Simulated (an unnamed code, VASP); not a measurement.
## Be2P in VASP and in the unnamed code

```
Be P
1.0
     3.40223    0.00000    0.00000
    -1.70111    2.94642    0.00000
     0.00000    0.00000    8.44194
Be P
4 2
Direct
  0.00000 0.00000 0.38270
  0.00000 0.00000 0.88270
  0.00000 0.00000 0.11730
  0.00000 0.00000 0.61730
  0.33333 0.66667 0.50000
  0.33333 0.66667 0.00000
```

Alike in both runs: task single point; functional PBE; k mesh 6 × 6 × 4; occupations gaussian, width 0.2 eV; no spin polarisation.

```csv
,VASP,unnamed code
version,VASP 6.6.1,unnamed code
potentials or method,"VASP PAW PBE potentials, release 64 (Be, P)","scalar-relativistic, plane waves, PAW"
plane-wave cutoff (eV),520,420
valence electrons in the cell,18,18
```

```tsv
	VASP	unnamed code	unnamed code less VASP
gap on the k mesh at the Fermi level (eV)	none	none	-
pressure (GPa)	0.1	0.0	-0.08
traceless stress, the component that is largest in VASP (GPa)	0.83	0.79	-0.032
rms of the force components (eV/Å)	0.060	0.052	-0.0087
```

Atom by atom the forces differ by 0.009 eV/Å (rms over components). A gap of «none» marks a metal or a gap that the smearing closes.

Cost of the runs:

|  | VASP | unnamed code |
| --- | --- | --- |
| wall time | not given | 2.3 s |
| run on | 1 core | 1 thread |
| processor | Intel Xeon 6975P-C (Granite Rapids) | Arm Neoverse V2 |
| launch command | `mpirun -np 1 vasp_std > vasp.out` | `dft run input.yaml --threads 1 --pin off --max-ram 2048MiB --backend cpu --events-out ev --progress --plain --runs-dir out` |

Each time is that of a single run on a shared host, so it is rough. A run may also have computed things that aren't shown. The unnamed code was a development build. These times show the scale of the cost.
